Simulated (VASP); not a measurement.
# Ge (Cmcm) in VASP: a series of runs

Ge is run at these levels: LDA; tasks: single point.

All numbers are computed with VASP 6.6.1; they aren't measurements. Logs are shortened: lines on timing, memory, paths and dates and some standing lists are left out, and cuts for length are marked.

## Step 1: The cell of the first run

It takes space group Cmcm (No. 63, orthorhombic). Conventional cell: a = 2.976 Å, b = 5.189 Å, c = 4.728 Å, α = 90.00°, β = 90.00°, γ = 90.00°. Within 3.9 Å of Ge (site symmetry m2m) lie 12 Ge at 2.92 to 2.99 Å.

This isn't the form of Ge at room conditions, which is diamond.

## Step 2: Single point, LDA

INCAR reads:

```
  PREC = Accurate
  ENCUT = 500
  EDIFF = 1E-6
  ISMEAR = -1
  SIGMA = 0.1
  LREAL = False
  LASPH = True
  NELM = 120
  ALGO = Normal
  ISIF = 2
  LWAVE = False
  LCHARG = False
  NBANDS = 21
  GGA_COMPAT = False
```

KPOINTS reads:

```
Automatic mesh
0
Gamma
  7 7 4
```

POSCAR reads:

```
Ge
1.0
    1.4880529300     -2.5946896100      0.0000000000
    1.4880529300      2.5946896100      0.0000000000
    0.0000000000      0.0000000000      4.7275957900
Ge
2
Direct
    0.6665533705      0.3334466295      0.2500000005
    0.3334466295      0.6665533705      0.7499999995
```

Potentials or basis: VASP PAW LDA potentials, release 64 (Ge_d).

Launch:

```bash
> cat potpaw_LDA.64/Ge_d/POTCAR > POTCAR
> mpirun -np 1 vasp_std > vasp.out
```

OUTCAR:

```text
PREC = Accurate
   ENCUT = 500
   EDIFF = 1E-6
   ISMEAR = -1
   LREAL = False
   LASPH = True
   NELM = 120
   ISIF = 2

 ion  position               nearest neighbor table
   1  0.667  0.333  0.250-
   2  0.333  0.667  0.750-

  LATTYP: Found a base centered orthorhombic cell.
 ALAT       =     2.9761058600
 B/A-ratio  =     1.7436809926
 C/A-ratio  =     1.5885173486

  Lattice vectors:

 A1 = (   1.4880529300,  -2.5946896100,   0.0000000000)
 A2 = (   1.4880529300,   2.5946896100,   0.0000000000)
 A3 = (   0.0000000000,   0.0000000000,   4.7275957900)

Analysis of symmetry for initial positions (statically):
=====================================================================
 Subroutine PRICEL returns:
 Original cell was already a primitive cell.

 Routine SETGRP: Setting up the symmetry group for a
 base centered orthorhombic supercell.

 Subroutine GETGRP returns: Found  8 space group operations
 (whereof  4 operations were pure point group operations)
 out of a pool of  8 trial point group operations.

The static configuration has the point symmetry C_2h.
 The point group associated with its full space group is D_2h.

Analysis of symmetry for dynamics (positions and initial velocities):
=====================================================================
 Subroutine PRICEL returns:
 Original cell was already a primitive cell.

 Routine SETGRP: Setting up the symmetry group for a
 base centered orthorhombic supercell.

 Subroutine GETGRP returns: Found  8 space group operations
 (whereof  4 operations were pure point group operations)
 out of a pool of  8 trial point group operations.

The dynamic configuration has the point symmetry C_2h.
 The point group associated with its full space group is D_2h.

 Subroutine INISYM returns: Found  8 space group operations
 (whereof  4 operations are pure point group operations),
 and found     1 'primitive' translations

----------------------------------------------------------------------------------------

                                     Primitive cell

  volume of cell :      36.5068

  direct lattice vectors                    reciprocal lattice vectors
[... 78 lines left out ...]
   PREC   = accura    normal or accurate (medium, high low for compatibility)
   ISTART =      0    job   : 0-new  1-cont  2-samecut
   ICHARG =      2    charge: 1-file 2-atom 10-const
   ISPIN  =      1    spin polarized calculation?
   LNONCOLLINEAR =      F non collinear calculations
   LSORBIT =      F    spin-orbit coupling
   LASPH  =      T    aspherical Exc in radial PAW
   ENCUT  =  500.0 eV  36.75 Ry    6.06 a.u.   5.45  5.45  8.62*2*pi/ulx,y,z
   NELM   =    120;   NELMIN=  2; NELMDL= -5     # of ELM steps
   EDIFF  = 0.1E-05   stopping-criterion for ELM
   LREAL  =      F    real-space projection
   EDIFFG = 0.1E-04   stopping-criterion for IOM
   NSW    =      0    number of steps for IOM
   IBRION =     -1    ionic relax: 0-MD 1-quasi-New 2-CG
   NFREE  =      0    steps in history (QN), initial steepest desc. (CG)
   ISIF   =      2    stress and relaxation
   ISYM   =      2    0-nonsym 1-usesym 2-fastsym
   POTIM  = 0.5000    time-step for ionic-motion
   TEBEG  =    0.0;   TEEND  =   0.0 temperature during run
   PSTRESS=    0.0 pullay stress
   NELECT =      28.0000    total number of electrons
   NUPDOWN=      -1.0000    fix difference up-down
   EMIN   =  10.00;   EMAX   =-10.00  energy-range for DOS
   EFERMI =   0.00;   METHOD = LEGACY
   ISMEAR =    -1;   SIGMA  =   0.10  broadening in eV -4-tet -1-fermi 0-gaus
   EFERMI_NEDOS =   21; number of points for ismear=-14 and -15
   IALGO  =     38    algorithm
   IMIX   =      4    mixing-type and parameters
     AMIX     =   0.40;   BMIX     =  1.00
     AMIX_MAG =   1.60;   BMIX_MAG =  1.00
  volume/ion in A,a.u.               =      18.25       123.18
  Fermi-wavevector in a.u.,A,eV,Ry     =   1.498544  2.831837 30.553702  2.245634
  Thomas-Fermi vector in A             =   2.610289
   LORBIT       =      0    0 simple, 1 ext, 2 COOP (PROOUT), +10 PAW based schemes
   GGA     = CA    functional components
   LHFCALC =     F    Hartree Fock is set to
   AEXX    =    0.0000 exact exchange contribution
   IVDW    =     0    specifies the selected vdW correction
   LEPSILON=     F    determine dielectric tensor
   LRPA    =     F    only Hartree local field effects (RPA)
 non-spin polarized calculation
  energy-cutoff  :      500.00
  volume of cell :       36.51
 maximum number of plane-waves:       957
 NGX is ok and might be reduce to    24

 number of electron      28.0000012 magnetization

 Free energy of the ion-electron system (eV)
  ---------------------------------------------------
  ext. energy  EPLUGINS =         0.00000000
  ---------------------------------------------------
  free energy    TOTEN  =        -9.75214746 eV

  energy without entropy =       -9.71452701  energy(sigma->0) =       -9.73333723

 E-fermi :   6.8157     XC(G=0): -11.7434

 val. band max:        6.7183328098   @ k =   0.4286   0.4286   0.2500
 cond. band min:       6.8407343793   @ k =   0.4286   0.1429   0.0000
 fundamental gap:      0.1224015695
 Fermi energy:         6.8157195162

 k-point     1 :       0.0000    0.0000    0.0000
  band No.  band energies     occupation
      1     -17.9334      2.00000
      2     -17.9248      2.00000
      3     -17.9213      2.00000
      4     -17.9211      2.00000
      5     -17.9155      2.00000
      6     -17.9124      2.00000
[... 565 lines left out ...]
     20      17.6208      0.00000
     21      19.2216      0.00000

 [... further k-points ...]

------------------------ aborting loop because EDIFF is reached ----------------------------------------

  FORCE on cell =-STRESS in cart. coord.  units (eV):
  Direction    XX          YY          ZZ          XY          YZ          ZX
  --------------------------------------------------------------------------------------
  -------------------------------------------------------------------------------------
  Total       -0.1427212      0.1046150     -0.1734448      0.0000000     -0.0000000      0.0000000
  in kB       -6.2636150      4.5912433     -7.6119817      0.0000000     -0.0000000      0.0000000
  external PRESSURE =      -3.0947844 kB  Pullay stress =       0.0000000 kB

 VOLUME and BASIS-vectors are now :
 -----------------------------------------------------------------------------
  energy-cutoff  :      500.00
  volume of cell :       36.51
      direct lattice vectors                 reciprocal lattice vectors
     1.488052930 -2.594689610  0.000000000     0.336009553 -0.192701277  0.000000000
     1.488052930  2.594689610  0.000000000     0.336009553  0.192701277  0.000000000
     0.000000000  0.000000000  4.727595790     0.000000000  0.000000000  0.211524006

 POSITION                                       TOTAL-FORCE (eV/Angst)
 -----------------------------------------------------------------------------------
      1.48805     -0.86431      1.18190         0.000000      0.010726      0.000000
      1.48805      0.86431      3.54570         0.000000     -0.010726      0.000000
 -----------------------------------------------------------------------------------
    total drift:                               -0.000001      0.000000      0.000000

  FREE ENERGIE OF THE ION-ELECTRON SYSTEM (eV)
  ---------------------------------------------------
  free  energy   TOTEN  =        -9.7521474609 eV

  energy  without entropy=       -9.7145270057  energy(sigma->0) =       -9.73333723
```

stdout:

```text
POSCAR found type information on POSCAR Ge
 POSCAR found :  1 types and       2 ions
 scaLAPACK will be used
 LDA part: xc-table for (Slater(with rela. corr.)+CA(PZ))
 , standard interpolation
 POSCAR, INCAR and KPOINTS ok, starting setup
 FFT: planning ... GRIDC
 FFT: planning ... GRID_SOFT
 FFT: planning ... GRID
 WAVECAR not read
 entering main loop
```

It took 25 s on 1 thread of Intel Xeon 8481C, shared host; peak memory 0.15 GiB.

Results:

```yaml
Free_energy: -9.7521 eV
Pressure: -0.3 GPa
Largest_force: 0.011 eV/Å
Band_gap_on_the_k_mesh: zero (bands 14 and 15 overlap by 8.29 eV)
```

Forces on the atoms (eV/Å):
```
Ge   0.000  0.011  0.000
Ge   0.000 -0.011  0.000
```

## Step 3: Single point, LDA

INCAR reads:

```
SYSTEM = Ge
  ALGO = Normal
  EDIFF = 1E-6
  ENCUT = 500
  GGA = CA
  GGA_COMPAT = .FALSE.
  ISIF = 2
  ISMEAR = -1
  LASPH = .TRUE.
  LCHARG = .FALSE.
  LREAL = .FALSE.
  LWAVE = .FALSE.
  NBANDS = 21
  NELM = 120
  PREC = Accurate
  SIGMA = 0.1
```

KPOINTS reads:

```
k-points
0
G
  9 9 5
  0 0 0
```

POSCAR is that of step 2.

Potentials or basis: VASP PAW LDA potentials, release 64 (Ge_d).

Launch:

```bash
> cat potpaw_LDA.64/Ge_d/POTCAR > POTCAR
> mpirun -np 1 vasp_std > vasp.out
```

Run time: 16 s. Hardware: 1 thread of Intel Xeon 8481C, shared host; peak memory 0.16 GiB.

The run converged. Its results:

```yaml
Free_energy: -9.7750 eV
Pressure: -1.9 GPa
Largest_force: 0.005 eV/Å
Band_gap_on_the_k_mesh: zero (bands 14 and 15 overlap by 9.66 eV)
```

Forces in eV/Å, atoms in the order of the input:
```
Ge   0.000  0.005  0.000
Ge   0.000 -0.005  0.000
```

Stress tensor (GPa, compression positive):
```
-2.44  0.00  0.00
 0.00 -2.83  0.00
 0.00  0.00 -0.36
```

Levels at points of the mesh, in eV from the Fermi level:
| k point | band 11 | band 12 | band 13 | band 14 | band 15 | band 16 | band 17 | band 18 |
| --- | --- | --- | --- | --- | --- | --- | --- | --- |
| (0.00, 0.00, 0.00) | -13.48 | -7.64 | -5.61 | 6.40 | 6.51 | 8.47 | 8.59 | 9.84 |

The gap in the log of VASP goes by the Fermi energy; the results here count the filled bands.